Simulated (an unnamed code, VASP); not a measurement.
# One calculation of TlBr, two programs

INCAR

```
PREC = Accurate
ENCUT = 500
EDIFF = 1E-6
ISMEAR = -1
SIGMA = 0.02
LREAL = False
LASPH = True
NELM = 120
ALGO = Normal
ISIF = 2
LWAVE = False
LCHARG = True
GGA = PE
LELF = True
LVHAR = True
NBANDS = 17
GGA_COMPAT = False
```

The input KPOINTS:

```
regular mesh
0
Gamma
  3 3 3
```

POSCAR

```
TlBr
1.0
    3.9800000000      0.0000000000      0.0000000000
    0.0000000000      3.9800000000      0.0000000000
    0.0000000000      0.0000000000      3.9800000000
Tl Br
1 1
Direct
    0.0000000000      0.0000000000      0.0000000000
    0.5000000000      0.5000000000      0.5000000000
```

Contents of input.yaml:

```yaml
crystal:
  lattice:
    - [3.98, 0.0, 0.0]
    - [0.0, 3.98, 0.0]
    - [0.0, 0.0, 3.98]
  atoms:
    - { symbol: Tl, position: [0.0, 0.0, 0.0] }
    - { symbol: Br, position: [0.5, 0.5, 0.5] }
kpoints:
  mp_grid: { grid: [3, 3, 3] }
scf:
  occupations: { method: fermi_dirac, width: 0.02 }
hamiltonian:
  xc: pbe
  pseudopotentials: { kind: all_electron, lapw: { basis_error: 0.004 } }
output:
  forces: true
  stress: true
  eigenvalues: true
```

Alike in both runs: task single point; functional PBE; k mesh 3 × 3 × 3; occupations fermi-dirac, width 0.02 eV; no spin polarisation.

|  | VASP | unnamed code |
| --- | --- | --- |
| version | VASP 6.6.1 | unnamed code |
| potentials or method | VASP PAW PBE potentials, release 64 (Tl_d, Br), cutoff 500 eV | all-electron LAPW, scalar-relativistic |

```tsv
	VASP	unnamed code	unnamed code less VASP
gap on the k mesh at the Fermi level (eV)	3.64	3.64	-0.002
least direct gap on the mesh (eV)	3.64	3.64	-0.002
pressure (GPa)	1.1	1.1	+0.03
```

The unnamed code ran all-electron here, and VASP with PAW potentials.

The k mesh is coarse, so the values compare programs but aren't converged. Neither program's run includes spin-orbit coupling.

Run times:

- unnamed code: 1.5 s of wall time on 1 thread of an Intel Xeon Platinum 8488C (Sapphire Rapids), started by `dft run input.yaml --threads 1 --pin off --max-ram 3072MiB --backend cpu --events-out ev --progress --plain --runs-dir out`.

Each run was timed once on a shared host, so it is rough. A time includes anything else that the run computed. The unnamed code was a development build.
